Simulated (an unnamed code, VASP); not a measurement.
## CdSb2C in VASP and in the unnamed code

File INCAR:

```
ALGO     = Normal         # electronic algorithm
EDIFF    = 1E-6           # SCF threshold, eV
ENCUT    = 700            # plane-wave cutoff, eV
GGA      = PE             # functional
GGA_COMPAT= F            
ISIF     = 2              # what is computed and relaxed
ISMEAR   = -1             # smearing method
LASPH    = T              # aspherical terms in the spheres
LCHARG   = F              # write CHGCAR
LREAL    = F              # projectors in reciprocal space
LWAVE    = F              # write WAVECAR
NBANDS   = 64             # bands
NELM     = 120            # most SCF steps
PREC     = Accurate       # precision mode
SIGMA    = 0.02           # smearing width, eV
```

The input KPOINTS:

```
k-points
0
Gamma
  6 6 6
```

POSCAR

```
CdSb2C
1.0
   -3.0411712996      3.0411712996      5.0963716763
    3.0411712996     -3.0411712996      5.0963716763
    3.0411712996      3.0411712996     -5.0963716763
Cd Sb C
2 4 2
Direct
    0.0000000000      0.0000000000      0.0000000000
    0.7500000000      0.2500000000      0.5000000000
    0.3750000000      0.4524834671      0.5774834671
    0.2024834671      0.6250000000      0.0774834671
    0.8750000000      0.7975165329      0.4225165329
    0.5475165329      0.1250000000     -0.0774834671
    0.5000000000      0.5000000000      0.0000000000
    0.2500000000      0.7500000000      0.5000000000
```

Input for the unnamed code:

```yaml
crystal:
  lattice:
    - [-3.0411712996, 3.0411712996, 5.0963716763]
    - [3.0411712996, -3.0411712996, 5.0963716763]
    - [3.0411712996, 3.0411712996, -5.0963716763]
  atoms:
    - { symbol: Cd, position: [0.0, 0.0, 0.0] }
    - { symbol: Sb, position: [0.375, 0.4524834671, 0.5774834671] }
    - { symbol: Cd, position: [0.75, 0.25, 0.5] }
    - { symbol: Sb, position: [0.2024834671, 0.625, 0.0774834671] }
    - { symbol: C, position: [0.5, 0.5, 0.0] }
    - { symbol: Sb, position: [0.875, 0.7975165329, 0.4225165329] }
    - { symbol: C, position: [0.25, 0.75, 0.5] }
    - { symbol: Sb, position: [0.5475165329, 0.125, -0.0774834671] }
kpoints:
  mp_grid: { grid: [6, 6, 6] }
hamiltonian:
  xc: pbe
scf:
  occupations: { method: fermi_dirac, width: 0.02 }
  n_extra_bands: 6
output:
  forces: true
  stress: true
  eigenvalues: true
```

Alike in both runs: task single point; functional PBE; k mesh 6 × 6 × 6; occupations fermi-dirac, width 0.02 eV; no spin polarisation.

|  | VASP | unnamed code |
| --- | --- | --- |
| version | VASP 6.6.1 | unnamed code |
| potentials or method | VASP PAW PBE potentials, release 64 (Cd_sv_GW, Sb_d_GW, C) | plane waves, PAW |
| plane-wave cutoff (eV) | 700 | 420 |
| valence electrons in the cell | 108 | 108 |

|  | VASP | unnamed code | unnamed code less VASP |
| --- | --- | --- | --- |
| pressure (GPa) | 2.0 | 2.0 | -0.03 |
| rms of the force components (eV/Å) | 0.019 | 0.019 | -0.0003 |

The functional is the same, so the differences come from potentials, cutoffs and numerics.

Neither program's run includes spin-orbit coupling.

Time and hardware:

- unnamed code: 25 s of wall time on 2 threads of an Arm Neoverse N1, started by `dft run input.yaml --threads 2 --pin off --max-ram 3686MiB --backend cpu --events-out ev --progress --plain --runs-dir out`.

Each time is that of a single run on a host shared with other jobs, which can slow it. A run may also have computed things that aren't shown. The unnamed code was a development build. These times show the scale of the cost.
